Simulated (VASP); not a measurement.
Input of a VASP 6.6.1 run:

The input INCAR:

```
SYSTEM = InSe2
ALGO = Normal
EDIFF = 1E-6
ENCUT = 520
GGA = PS
ISIF = 2
ISMEAR = 0
LASPH = .True.
LCHARG = .False.
LREAL = .False.
LWAVE = .False.
NBANDS = 34
NELM = 60
PREC = Accurate
SIGMA = 0.1
```

File KPOINTS:

```
k-points
0
Gamma
  10 10 4
  0 0 0
```

POSCAR

```
InSe2
1.0
    3.8948930000      0.0000000000      0.0000000000
    0.0000000000      3.8948930000      0.0000000000
    0.0000000000      0.0000000000      9.6262310000
In Se
2 4
Direct
    0.0000000000      0.5000000000      0.7064680000
    0.5000000000      0.0000000000      0.2935320000
    0.0000000000      0.5000000000      0.3662120000
    0.5000000000      0.0000000000      0.6337880000
    0.0000000000      0.0000000000      0.0000000000
    0.5000000000      0.5000000000      0.0000000000
```

Potentials or basis: VASP PAW PBE potentials, release 64 (In_d, Se).

Run with:

```bash
$ cat potpaw_PBE.64/In_d/POTCAR potpaw_PBE.64/Se/POTCAR > POTCAR
$ mpirun -np 1 vasp_std > vasp.out
```

(1) Predict the pressure.

(2) Predict the largest force.

(3) Predict the band gap on the k mesh.

Answers

(1) -3.3 GPa.

(2) 0.101 eV/Å.

(3) zero (bands 25 and 26 overlap by 2.10 eV).

Caveat: the cell stands under tension; the PAW data sets were made with another functional, which shifts forces and pressure a little; spin-orbit coupling is left out, which moves the levels of the heavy elements.

Run time: the PBEsol single point behind this (6 atoms in its input) took 4.5 min on one MPI rank of Intel Xeon 8481C. The host was shared with other jobs.
